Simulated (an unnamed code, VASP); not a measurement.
**One calculation of ScGa3, two programs**

File INCAR:

```
SYSTEM = ScGa3
ALGO     = Normal         ! electronic algorithm
EDIFF    = 1E-6           ! SCF threshold, eV
ENCUT    = 520            ! plane-wave cutoff, eV
GGA      = CA             ! functional
ISIF     = 2              ! what is computed and relaxed
ISMEAR   = -1             ! smearing method
LASPH    = .True.         ! aspherical terms in the spheres
LCHARG   = .True.         ! write CHGCAR
LELF     = .True.         ! ELF
LREAL    = .False.        ! projectors in reciprocal space
LVHAR    = .True.       
LWAVE    = .False.        ! write WAVECAR
NBANDS   = 33             ! bands
NELM     = 80             ! most SCF steps
PREC     = Accurate       ! precision mode
SIGMA    = 0.05           ! smearing width, eV
```

File KPOINTS:

```
k-points
0
Gamma
  9 9 9
  0 0 0
```

Contents of POSCAR:

```
ScGa3
1.0
    4.0950000000      0.0000000000      0.0000000000
    0.0000000000      4.0950000000      0.0000000000
    0.0000000000      0.0000000000      4.0540500000
Sc Ga
1 3
Direct
    0.0000000000      0.0000000000      0.0000000000
    0.0000000000      0.5000000000      0.5000000000
    0.5000000000      0.0000000000      0.5000000000
    0.5000000000      0.5000000000      0.0000000000
```

Input for the unnamed code:

```yaml
crystal:
  lattice:
    - [4.095, 0.0, 0.0]
    - [0.0, 4.095, 0.0]
    - [0.0, 0.0, 4.05405]
  atoms:
    - { symbol: Sc, position: [0.0, 0.0, 0.0] }
    - { symbol: Ga, position: [0.0, 0.5, 0.5] }
    - { symbol: Ga, position: [0.5, 0.0, 0.5] }
    - { symbol: Ga, position: [0.5, 0.5, 0.0] }
kpoints:
  mp_grid: { grid: [9, 9, 9] }
  band_path:
    path:
      - [0.0, 0.0, 0.0]
      - [0.0, 0.5, 0.0]
      - [0.5, 0.5, 0.0]
      - [0.0, 0.0, 0.0]
      - [0.0, 0.0, 0.5]
      - [0.0, 0.5, 0.5]
      - [0.5, 0.5, 0.5]
      - [0.0, 0.0, 0.5]
      - [0.0, 0.5, 0.0]
    npoints: 5
scf:
  occupations: { method: fermi_dirac, width: 0.05 }
hamiltonian:
  xc: lda
  pseudopotentials: { kind: all_electron, lapw: { basis_error: 0.001 } }
output:
  forces: true
  stress: true
  eigenvalues: true
```

Change from the starting cell: zz strain of -1 %.

Alike in both runs: task single point; functional LDA; k mesh 9 × 9 × 9; occupations fermi-dirac, width 0.05 eV; no spin polarisation.

|  | VASP | unnamed code |
| --- | --- | --- |
| version | VASP 6.6.1 | unnamed code |
| potentials or method | VASP PAW LDA potentials, release 64 (Sc_sv, Ga_d), cutoff 520 eV | all-electron LAPW, scalar-relativistic |

```tsv
	VASP	unnamed code	unnamed code less VASP
pressure (GPa)	-4.5	-4.8	-0.21
traceless stress, the component that is largest in VASP (GPa)	0.78	0.78	-0.002
```

LDA's correlation is that of Perdew and Zunger in VASP and of Perdew and Wang (1992) in the unnamed code. The unnamed code ran all-electron here, and VASP with PAW potentials.

How long it took:

- unnamed code: 83 s of wall time on 1 thread of an Arm Neoverse V1, started by `dft run input.yaml --threads 1 --pin off --max-ram 4096MiB --backend cpu --events-out ev --progress --plain --runs-dir out`.

Each run was timed once on a host shared with other jobs, which can slow it. A run may also have computed things that aren't shown. The unnamed code was a development build. These times show the scale of the cost.
